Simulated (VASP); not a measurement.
**Hf: single point with PBEsol**

The system is Hf.

```
Hf
1.0
     1.72110    1.72110    1.72110
    -1.72110    1.72110    1.72110
    -1.72110   -1.72110    1.72110
Hf
1
Direct
  0.00000 0.00000 0.00000
```

This isn't the form of Hf at room conditions, which is hcp.

| Quantity | Value |
| --- | --- |
| Program | VASP 6.6.1 |
| Task | single point |
| Functional | PBEsol |
| Potentials or basis | VASP PAW PBE potentials, release 64 (Hf_pv) |
| Cutoff | 500 eV |
| k mesh | 10 × 10 × 10 |
| Occupations | gaussian, width 0.05 eV |
| Spin | no spin polarisation |

```
Pressure               : 4.8 GPa
Band gap on the k mesh : zero (bands 5 and 6 overlap by 2.42 eV)
```

Levels at points of the mesh, in eV from the Fermi level:
```tsv
k point	band 3	band 4	band 5	band 6	band 7	band 8
(0.00, 0.00, 0.00)	-29.47	-7.39	1.53	1.53	1.53	4.60
(0.50, 0.00, 0.00)	-29.47	-3.73	-0.73	1.44	4.48	5.58
(0.50, 0.50, 0.50)	-30.24	-3.04	-3.04	7.46	7.46	7.46
```

Run time: 6.1 s on 1 thread of Intel Xeon 8481C (shared host), peak memory 0.14 GiB.

Caveat: the cell stands under pressure; the PAW data sets were made with another functional, which shifts forces and pressure a little; spin-orbit coupling is left out, which moves the levels of the heavy elements.
